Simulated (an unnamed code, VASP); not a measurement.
**Si4Cl in VASP and in the unnamed code**

```
Si Cl
1.0
     3.83334    0.00000    0.00000
    -1.91667    3.31977    0.00000
     0.00000    0.00000   21.00838
Si Cl
4 1
Cartesian
  0.0000 2.2132 4.0000
  0.0000 0.0000 4.7825
  0.0000 0.0000 7.2526
  1.9167 1.1066 7.9084
  3.8333 2.2132 10.4084
```

Alike in both runs: task single point; functional PBE; dispersion D3(BJ); k mesh 9 × 9 × 1; occupations gaussian, width 0.05 eV; collinear spin.

```csv
,VASP,unnamed code
version,VASP 6.6.1,unnamed code
potentials or method,"VASP PAW PBE potentials, release 64 (Si, Cl)","scalar-relativistic, plane waves, PAW"
plane-wave cutoff (eV),400,420
valence electrons in the cell,23,23
```

|  | VASP | unnamed code | unnamed code less VASP |
| --- | --- | --- | --- |
| gap on the k mesh at the Fermi level (eV) | none | none | - |
| rms of the force components (eV/Å) | 0.541 | 0.542 | +0.0003 |
| net moment per atom (μB) | 0.20 | 0.20 | 0.000 |
| size of the moment on the site where the two differ most (μB) | 0.22 | 0.28 | +0.057 |

Site moments also hang on the region over which each program counts them. Atom by atom the forces differ by 0.003 eV/Å (rms over components). A gap of «none» marks a metal or a gap that the smearing closes.

How long it took:

- unnamed code: 43 s of wall time on 1 thread of an Arm Neoverse N1, started by `dft run input.yaml --threads 1 --pin off --max-ram 3072MiB --backend cpu --events-out ev --progress --plain --runs-dir out`.

Each time is that of a single run on a host shared with other jobs, which can slow it. A run may also have computed things that aren't shown. The unnamed code was a development build. These times show the scale of the cost.
